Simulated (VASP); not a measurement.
# C in VASP: notebook

C is run at these levels: r2SCAN; tasks: single point, relaxation of cell and atoms.

All numbers are computed with VASP 6.6.1; they aren't measurements. Logs are shortened: lines on timing, memory, paths and dates and some standing lists are left out, and cuts for length are marked.

## (1) The cell of the first run

It takes space group C2/m (No. 12, monoclinic). Conventional cell: a = 4.255 Å, b = 2.457 Å, c = 3.765 Å, α = 90.00°, β = 111.49°, γ = 90.00°. Within 1.9 Å of C (site symmetry m) lie 3 C at 1.42 Å.

## (2) Single point, r2SCAN

Contents of POSCAR:

```
C
1.0
    2.1273203072     -1.2282824400      0.0000000000
    2.1273203072      1.2282824400      0.0000000000
   -1.3790696309      0.0000000000      3.5028300786
C
2
Direct
    0.8333555300      0.8333555300      0.0000930400
    0.1666444700      0.1666444700      0.9999069600
```

Contents of INCAR.step1:

```
SYSTEM = C
  PREC = Accurate
  ENCUT = 660
  ISMEAR = 0
  SIGMA = 0.1
  LREAL = .False.
  LASPH = .True.
  NELM = 120
  NBANDS = 11
  GGA = PE
  ALGO = Normal
  EDIFF = 1E-5
  LWAVE = .True.
  LCHARG = .False.
  GGA_COMPAT = .False.
```

Contents of INCAR.step2:

```
SYSTEM = C
  PREC = Accurate
  ENCUT = 660
  EDIFF = 1E-6
  ISMEAR = 0
  SIGMA = 0.1
  LREAL = .False.
  LASPH = .True.
  NELM = 120
  ALGO = Normal
  ISIF = 2
  LWAVE = .False.
  LCHARG = .True.
  METAGGA = R2SCAN
  LMIXTAU = .True.
  LELF = .True.
  LVHAR = .True.
  NBANDS = 11
  ISTART = 1
  GGA_COMPAT = .False.
```

Contents of KPOINTS:

```
regular mesh
0
Gamma
  8 8 6
  0 0 0
```

Potentials or basis: VASP PAW PBE potentials, release 64 (C).

Launch:

```
$ cat potpaw_PBE.64/C/POTCAR > POTCAR
$ cp INCAR.step1 INCAR
$ mpirun -np 1 vasp_std > vasp.out
$ cp INCAR.step2 INCAR
$ mpirun -np 1 vasp_std > vasp.out
```

OUTCAR:

```text
SYSTEM = C
   PREC = Accurate
   ENCUT = 660
   EDIFF = 1E-6
   ISMEAR = 0
   LREAL = .False.
   LASPH = .True.
   NELM = 120
   ISIF = 2
   METAGGA = R2SCAN
   ISTART = 1

 ion  position               nearest neighbor table
   1  0.833  0.833  0.000-   2 1.42   2 1.42   2 1.42
   2  0.167  0.167  1.000-   1 1.42   1 1.42   1 1.42

  LATTYP: Found a base centered monoclinic cell.
 ALAT       =     4.2546406144
 B/A-ratio  =     0.5773848141
 C/A-ratio  =     0.8848045598
 COS(beta)  =    -0.3663329314

  Lattice vectors:

 A1 = (   2.1273203072,  -1.2282824400,   0.0000000000)
 A2 = (   2.1273203072,   1.2282824400,   0.0000000000)
 A3 = (  -1.3790696309,   0.0000000000,   3.5028300786)

Analysis of symmetry for initial positions (statically):
=====================================================================
 Subroutine PRICEL returns:
 Original cell was already a primitive cell.

 Routine SETGRP: Setting up the symmetry group for a
 base centered monoclinic supercell.

 Subroutine GETGRP returns: Found  4 space group operations
 (whereof  4 operations were pure point group operations)
 out of a pool of  4 trial point group operations.

The static configuration has the point symmetry C_2h.

Analysis of symmetry for dynamics (positions and initial velocities):
=====================================================================
 Subroutine PRICEL returns:
 Original cell was already a primitive cell.

 Routine SETGRP: Setting up the symmetry group for a
 base centered monoclinic supercell.

 Subroutine GETGRP returns: Found  4 space group operations
 (whereof  4 operations were pure point group operations)
 out of a pool of  4 trial point group operations.

The dynamic configuration has the point symmetry C_2h.

 Subroutine INISYM returns: Found  4 space group operations
 (whereof  4 operations are pure point group operations),
 and found     1 'primitive' translations

----------------------------------------------------------------------------------------

                                     Primitive cell

  volume of cell :      18.3054

  direct lattice vectors                    reciprocal lattice vectors
     2.127320307 -1.228282440  0.000000000     0.235037478 -0.407072497  0.092534619
     2.127320307  1.228282440  0.000000000     0.235037478  0.407072497  0.092534619
    -1.379069631  0.000000000  3.502830079     0.000000000  0.000000000  0.285483446

  length of vectors
     2.456454649  2.456454649  3.764525416     0.479075453  0.479075453  0.285483446

  position of ions in fractional coordinates (direct lattice)
     0.833355530  0.833355530  0.000093040
     0.166644470  0.166644470  0.999906960

  ion indices of the primitive-cell ions
   primitive index   ion index
                 1           1
                 2           2

----------------------------------------------------------------------------------------

 KPOINTS: regular mesh

Automatic generation of k-mesh.
 Grid dimensions read from file:
 generate k-points for:    8    8    6

 Generating k-lattice:

  Cartesian coordinates                     Fractional coordinates (reciprocal lattice)
     0.029379685 -0.050884062  0.011566827     0.125000000 -0.000000000  0.000000000
     0.029379685  0.050884062  0.011566827    -0.000000000  0.125000000  0.000000000
     0.000000000  0.000000000  0.047580574     0.000000000  0.000000000  0.166666667

  Length of vectors
     0.059884432  0.059884432  0.047580574

  Shift w.r.t. Gamma in fractional coordinates (k-lattice)
     0.000000000  0.000000000  0.000000000

 Subroutine IBZKPT returns following result:
 ===========================================

 Found    114 irreducible k-points:

 Following reciprocal coordinates:
            Coordinates               Weight
  0.000000  0.000000  0.000000      1.000000
  0.125000 -0.000000 -0.000000      4.000000
  0.250000 -0.000000 -0.000000      4.000000
  0.375000  0.000000 -0.000000      4.000000
  0.500000 -0.000000 -0.000000      2.000000
  0.125000  0.125000 -0.000000      2.000000
[... 16 lines left out ...]
  0.125000 -0.000000  0.166667      4.000000
  0.250000 -0.000000  0.166667      4.000000
 [... further k-points ...]
   k-points           NKPTS =    114   k-points in BZ     NKDIM =    114   number of bands    NBANDS=     11
   number of dos      NEDOS =    301   number of ions     NIONS =      2
   total plane-waves  NPLWV =  18432
   dimension x,y,z NGX =    24 NGY =   24 NGZ =   32
   dimension x,y,z NGXF=    48 NGYF=   48 NGZF=   64
   ions per type =               2
   NGX,Y,Z   is equivalent  to a cutoff of  16.24, 16.24, 14.13 a.u.
   NGXF,Y,Z  is equivalent  to a cutoff of  32.49, 32.49, 28.26 a.u.
 SYSTEM =  C
   PREC   = accura    normal or accurate (medium, high low for compatibility)
   ISTART =      1    job   : 0-new  1-cont  2-samecut
   ICHARG =      0    charge: 1-file 2-atom 10-const
   ISPIN  =      1    spin polarized calculation?
   LNONCOLLINEAR =      F non collinear calculations
   LSORBIT =      F    spin-orbit coupling
   LASPH  =      T    aspherical Exc in radial PAW
   ENCUT  =  660.0 eV  48.51 Ry    6.96 a.u.   5.15  5.15  7.89*2*pi/ulx,y,z
   NELM   =    120;   NELMIN=  2; NELMDL=  0     # of ELM steps
   EDIFF  = 0.1E-05   stopping-criterion for ELM
   LREAL  =      F    real-space projection
   EDIFFG = 0.1E-04   stopping-criterion for IOM
   NSW    =      0    number of steps for IOM
   IBRION =     -1    ionic relax: 0-MD 1-quasi-New 2-CG
   NFREE  =      0    steps in history (QN), initial steepest desc. (CG)
   ISIF   =      2    stress and relaxation
   ISYM   =      2    0-nonsym 1-usesym 2-fastsym
   POTIM  = 0.5000    time-step for ionic-motion
   TEBEG  =    0.0;   TEEND  =   0.0 temperature during run
   PSTRESS=    0.0 pullay stress
   NELECT =       8.0000    total number of electrons
   NUPDOWN=      -1.0000    fix difference up-down
   EMIN   =  10.00;   EMAX   =-10.00  energy-range for DOS
   EFERMI =   0.00;   METHOD = LEGACY
   ISMEAR =     0;   SIGMA  =   0.10  broadening in eV -4-tet -1-fermi 0-gaus
   EFERMI_NEDOS =   21; number of points for ismear=-14 and -15
   IALGO  =     38    algorithm
   IMIX   =      4    mixing-type and parameters
     AMIX     =   0.40;   BMIX     =  1.00
     AMIX_MAG =   1.60;   BMIX_MAG =  1.00
  volume/ion in A,a.u.               =       9.15        61.77
  Fermi-wavevector in a.u.,A,eV,Ry     =   1.242352  2.347705 20.999765  1.543439
  Thomas-Fermi vector in A             =   2.376710
   LORBIT       =      0    0 simple, 1 ext, 2 COOP (PROOUT), +10 PAW based schemes
   METAGGA = R2SCAN    functional components
   LHFCALC =     F    Hartree Fock is set to
   AEXX    =    0.0000 exact exchange contribution
   IVDW    =     0    specifies the selected vdW correction
   LEPSILON=     F    determine dielectric tensor
   LRPA    =     F    only Hartree local field effects (RPA)
 non-spin polarized calculation
 Gauss-broadening in eV      SIGMA  =   0.10
  energy-cutoff  :      660.00
  volume of cell :       18.31
 maximum number of plane-waves:       715
 NGX is ok and might be reduce to    24

 number of electron       8.0000000 magnetization

 Free energy of the ion-electron system (eV)
  ---------------------------------------------------
  ext. energy  EPLUGINS =         0.00000000
  ---------------------------------------------------
  free energy    TOTEN  =       -19.89009623 eV

  energy without entropy =      -19.89009623  energy(sigma->0) =      -19.89009623

 E-fermi :   4.0361     XC(G=0): -10.8329

 val. band max:        3.5010378483   @ k =  -0.2500   0.3750   0.1667
 cond. band min:       5.2629898422   @ k =  -0.3750   0.3750   0.5000
 fundamental gap:      1.7619519939
 Fermi energy:         4.0361196733

 k-point     1 :       0.0000    0.0000    0.0000
  band No.  band energies     occupation
      1     -16.6259      2.00000
      2      -2.9506      2.00000
      3       1.1071      2.00000
      4       1.1107      2.00000
      5       8.3809      0.00000
      6      13.0604      0.00000
      7      13.0626      0.00000
      8      16.7402      0.00000
      9      17.6344      0.00000
     10      28.3815      0.00000
     11      29.7380      0.00000

 k-point     2 :       0.1250   -0.0000   -0.0000
  band No.  band energies     occupation
      1     -16.2284      2.00000
      2      -2.5282      2.00000
      3      -0.3857      2.00000
      4       0.3579      2.00000
      5       8.9293      0.00000
      6      13.1921      0.00000
      7      14.6696      0.00000
      8      15.3531      0.00000
      9      18.4048      0.00000
     10      27.8841      0.00000
     11      29.5501      0.00000

 k-point     3 :       0.2500   -0.0000   -0.0000
  band No.  band energies     occupation
      1     -15.0479      2.00000
      2      -3.6187      2.00000
      3      -1.2864      2.00000
      4      -1.0365      2.00000
      5      10.5440      0.00000
      6      12.1335      0.00000
      7      12.9273      0.00000
      8      18.5111      0.00000
      9      20.3969      0.00000
     10      24.5677      0.00000
     11      27.6916      0.00000

 k-point     4 :       0.3750    0.0000   -0.0000
  band No.  band energies     occupation
      1     -13.1301      2.00000
      2      -7.1311      2.00000
      3      -2.1066      2.00000
      4       0.6235      2.00000
      5       8.5283      0.00000
      6      12.3746      0.00000
      7      13.3095      0.00000
      8      19.9847      0.00000
      9      23.0325      0.00000
     10      23.6680      0.00000
     11      26.0178      0.00000
[... 239 lines left out ...]
 k-point    22 :       0.0000    0.0000    0.1667
  band No.  band energies     occupation
      1     -16.5751      2.00000
      2      -3.4118      2.00000
      3       1.1041      2.00000
      4       1.1074      2.00000
      5       9.5482      0.00000
      6      13.0522      0.00000
      7      13.0525      0.00000
      8      16.7757      0.00000
      9      17.6011      0.00000
     10      27.8826      0.00000
     11      28.2770      0.00000

 k-point    23 :       0.1250   -0.0000    0.1667
  band No.  band energies     occupation
      1     -16.1583      2.00000
      2      -3.1476      2.00000
      3      -0.4018      2.00000
      4       0.3592      2.00000
      5      10.5722      0.00000
      6      13.1941      0.00000
      7      14.6541      0.00000
      8      15.4597      0.00000
      9      18.3192      0.00000
     10      26.7510      0.00000
     11      29.2668      0.00000

 k-point    24 :       0.2500   -0.0000    0.1667
  band No.  band energies     occupation
      1     -14.9673      2.00000
      2      -3.6482      2.00000
      3      -1.9781      2.00000
      4      -1.0371      2.00000
      5      12.1743      0.00000
      6      12.5902      0.00000
      7      13.0795      0.00000
      8      18.4958      0.00000
      9      20.0818      0.00000
     10      25.0229      0.00000
     11      27.7067      0.00000

 [... further k-points ...]
[... 5 lines left out ...]
  --------------------------------------------------------------------------------------
  -------------------------------------------------------------------------------------
  Total        0.0028621     -0.0005975     -0.0437805      0.0000000      0.0000000     -0.0043326
  in kB        0.2505057     -0.0522953     -3.8318737      0.0000000      0.0000000     -0.3792091
  external PRESSURE =      -1.2112211 kB  Pullay stress =       0.0000000 kB

 VOLUME and BASIS-vectors are now :
 -----------------------------------------------------------------------------
  energy-cutoff  :      660.00
  volume of cell :       18.31
      direct lattice vectors                 reciprocal lattice vectors
     2.127320307 -1.228282440  0.000000000     0.235037478 -0.407072497  0.092534619
     2.127320307  1.228282440  0.000000000     0.235037478  0.407072497  0.092534619
    -1.379069631  0.000000000  3.502830079     0.000000000  0.000000000  0.285483446

 POSITION                                       TOTAL-FORCE (eV/Angst)
 -----------------------------------------------------------------------------------
      3.54550      0.00000      0.00033         0.005221      0.000000     -0.010164
     -0.66993      0.00000      3.50250        -0.005221      0.000000      0.010164
 -----------------------------------------------------------------------------------
    total drift:                               -0.000000     -0.000000      0.000000

  FREE ENERGIE OF THE ION-ELECTRON SYSTEM (eV)
  ---------------------------------------------------
  free  energy   TOTEN  =       -19.8900962294 eV

  energy  without entropy=      -19.8900962294  energy(sigma->0) =      -19.89009623
```

It took 98 s on 1 thread of Intel Xeon 8481C, shared host; peak memory 0.16 GiB.

What came out:

| Property | Result |
| --- | --- |
| Free energy | -19.8901 eV |
| Pressure | -0.1 GPa |
| Largest force | 0.011 eV/Å |

Forces on the atoms (eV/Å):
```
C    0.005  0.000 -0.010
C   -0.005  0.000  0.010
```

Caveat: the PAW data sets were made with another functional, which shifts forces and pressure a little.

## (3) Relaxation of cell and atoms, r2SCAN, target pressure 30 GPa, at which the enthalpy is minimised

This run uses another cell than the first one, of 6.86 Å³/atom.

Contents of POSCAR:

```
C
1.0
    2.0490699441     -1.1830613646     -0.0113500663
    2.0490699441      1.1830613646     -0.0113500663
   -1.3501336932      0.0000000000      2.8393357583
C
2
Direct
    0.8335480462      0.8335480462      0.0006455789
    0.1664519538      0.1664519538      0.9993544211
```

Contents of INCAR.step1:

```
PREC = Accurate
ENCUT = 600
ISMEAR = 0
SIGMA = 0.02
LREAL = F
LASPH = T
NELM = 100
GGA = PE
ALGO = Normal
EDIFF = 1E-4
LWAVE = T
LCHARG = F
```

Contents of INCAR.step2:

```
PREC = Accurate
ENCUT = 600
EDIFF = 1E-6
ISMEAR = 0
SIGMA = 0.02
LREAL = F
LASPH = T
NELM = 100
ALGO = Normal
ISIF = 3
LWAVE = F
LCHARG = F
METAGGA = R2SCAN
LMIXTAU = T
IBRION = 2
NSW = 70
EDIFFG = -0.008
PSTRESS = 300.0
ISTART = 1
```

Contents of KPOINTS:

```
Automatic mesh
0
Gamma
  18 18 18
```

Potentials or basis: VASP PAW PBE potentials, release 64 (C).

Launch:

```
$ cat potpaw_PBE.64/C/POTCAR > POTCAR
$ cp INCAR.step1 INCAR
$ mpirun -np 1 vasp_std > vasp.out
$ cp INCAR.step2 INCAR
$ mpirun -np 1 vasp_std > vasp.out
```

Run time: 3.1 h. Hardware: 1 thread of Oxide Virtual Turin-like, shared host; peak memory 0.25 GiB.

The run converged. Its results:

```yaml
Free_energy: -19.5930 eV
Relaxed_volume: 6.81 Å³/atom
Relaxed_cell: a = 2.411 Å, b = 2.411 Å, c = 3.043 Å, α = 113.34°, β = 113.34°, γ = 60.00°
Space_group_after_relaxing_to_0.1_Å: R-3m (No. 166)
Energy_change_on_relaxing_the_run_minimises_the_enthalpy: -28.9 meV/atom
Ionic_steps: 12
Pressure_after_relaxing: 29.9 GPa
```

Stress tensor (GPa, compression positive):
```
29.98  0.00  0.00
 0.00 29.96  0.00
 0.00  0.00 29.89
```

The path:
```
step  energy change (eV)  largest force (eV/Å)  pressure (GPa)  volume (Å³)
   1              0.0000                0.0134           50.01        13.73
   2             -0.0082                0.0971          -22.36        15.46
   3             -0.1507                0.0282           24.60        14.22
   4             -0.1458                0.0272           25.87        14.19
   5             -0.1095                0.0212           27.56        13.93
   6             -0.0639                0.0259           29.58        13.66
   7             -0.0562                0.0272           29.91        13.62
   8             -0.0584                0.0270           29.78        13.63
   9             -0.0561                0.0163           30.42        13.62
  10             -0.0573                0.0075           30.10        13.62
  11             -0.0584                0.0113           29.72        13.63
  12             -0.0578                0.0020           29.94        13.63
```

Final structure:
```
C
1.0
     2.08825   -1.20568   -0.01159
     2.08825    1.20568   -0.01159
    -1.37698    0.00000    2.71369
C
2
Direct
  0.83398 0.83398 0.00193
  0.16602 0.16602 0.99807
```

Caveat: the cell is relaxed towards a set pressure, so the run minimises the enthalpy, not the energy; the PAW data sets were made with another functional, which shifts forces and pressure a little.
